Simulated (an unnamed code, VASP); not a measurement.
## ZnO: VASP beside the unnamed code

The input INCAR:

```
SYSTEM = ZnO
PREC = Accurate
ENCUT = 600
EDIFF = 1E-7
ISMEAR = 0
SIGMA = 0.02
LREAL = .False.
LASPH = .True.
NELM = 100
ALGO = Normal
ISIF = 3
LWAVE = .False.
LCHARG = .False.
GGA = PE
IBRION = 2
NSW = 80
EDIFFG = -0.005
```

The input KPOINTS:

```
regular mesh
0
Gamma
  21 21 12
  0 0 0
```

Contents of POSCAR:

```
ZnO
1.0
    3.2493080000      0.0000000000      0.0000000000
   -1.6246540000      2.8139832727      0.0000000000
    0.0000000000      0.0000000000      5.2057090000
Zn O
2 2
Direct
    0.3333333333      0.6666666667      0.5000000000
    0.6666666667      0.3333333333      0.0000000000
    0.6666666667      0.3333333333      0.3790100000
    0.3333333333      0.6666666667      0.8790100000
```

Input for the unnamed code:

```yaml
crystal:
  lattice:
    - [3.249308, 0.0, 0.0]
    - [-1.624654, 2.8139832727, 0.0]
    - [0.0, 0.0, 5.205709]
  atoms:
    - { symbol: Zn, position: [0.3333333333, 0.6666666667, 0.5] }
    - { symbol: Zn, position: [0.6666666667, 0.3333333333, 0.0] }
    - { symbol: O, position: [0.6666666667, 0.3333333333, 0.37901] }
    - { symbol: O, position: [0.3333333333, 0.6666666667, 0.87901] }
scf:
  occupations: { method: gaussian, width: 0.02 }
output:
  forces: true
  stress: true
  eigenvalues: true
kpoints:
  mp_grid: { grid: [21, 21, 12] }
hamiltonian:
  xc: pbe
relax:
  f_tol: 0.005
  adjacent_minimum: "off"
  cell: { stress_tol: 0.02 }
```

Alike in both runs: task relaxation of cell and atoms; functional PBE; k mesh 21 × 21 × 12; occupations gaussian, width 0.02 eV; no spin polarisation.

|  | VASP | unnamed code |
| --- | --- | --- |
| version | VASP 6.6.1 | unnamed code |
| potentials or method | VASP PAW PBE potentials, release 64 (Zn, O) | scalar-relativistic, plane waves, PAW |
| plane-wave cutoff (eV) | 600 | 420 |
| valence electrons in the cell | 36 | 36 |

The unnamed code gave:

```
gap on the k mesh at the Fermi level, each at its own relaxed structure (eV)  : 0.74
relaxed volume (Å³/atom)                                                      : 12.33
relaxed length of the cell vector where the two differ most in proportion (Å) : 3.279
```

Problem. What did VASP give for the same quantities?

Solution. gap on the k mesh at the Fermi level, each at its own relaxed structure (eV): 0.72; relaxed volume (Å³/atom): 12.40; relaxed length of the cell vector where the two differ most in proportion (Å): 3.286.

Run times:

|  | VASP | unnamed code |
| --- | --- | --- |
| wall time | not given | 47 s |
| run on | 1 core | 4 threads |
| processor | virtual AMD Turin | Intel Xeon 6975P-C (Granite Rapids) |
| launch command | `mpirun -np 1 vasp_std > vasp.out` | `dft run input.yaml --threads 4 --pin off --max-ram 14336MiB --backend cpu --events-out ev --progress --plain --runs-dir out` |

Each run was timed once on a shared host, so it is rough. The unnamed code's time covers its whole relaxation, of 10 steps. The unnamed code was a development build. These times show the scale of the cost.
